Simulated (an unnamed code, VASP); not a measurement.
**BaO in VASP and in the unnamed code**

```
Ba O
1.0
     0.00000    2.75000    2.75000
     2.75000    0.00000    2.75000
     2.75000    2.75000    0.00000
Ba O
1 1
Direct
  0.00000 0.00000 0.00000
  0.50000 0.50000 0.50000
```

Alike in both runs: functional PBEsol; k mesh 6 × 6 × 6; occupations fermi-dirac, width 0.05 eV; no spin polarisation.

```csv
,VASP,unnamed code
version,VASP 6.6.1,unnamed code
potentials or method,"VASP PAW PBE potentials, release 64 (Ba_sv, O), cutoff 600 eV","all-electron LAPW, scalar-relativistic"
task,single point,band structure
```

|  | VASP | unnamed code | unnamed code less VASP |
| --- | --- | --- | --- |
| gap on the k mesh at the Fermi level (eV) | 1.79 | 1.86 | +0.068 |
| least direct gap on the mesh (eV) | 1.79 | 1.86 | +0.068 |
| pressure (GPa) | 1.4 | -0.4 | -1.78 |

VASP's potentials were made for PBE, not for PBEsol. The unnamed code ran all-electron here, and VASP with PAW potentials.

Neither program's run includes spin-orbit coupling.

Run times:

|  | VASP | unnamed code |
| --- | --- | --- |
| wall time | not given | 8.7 s |
| run on | 1 core | 1 thread |
| processor | Intel Xeon 8259CL | Arm Neoverse V1 |
| launch command | `mpirun -np 1 vasp_std > vasp.out` | `dft run input.yaml --threads 1 --pin off --max-ram 3072MiB --backend cpu --events-out ev --progress --plain --runs-dir out` |

Each time is that of a single run on a shared host, so it is rough. A run may also have computed things that aren't shown. The unnamed code was a development build. These times show the scale of the cost.
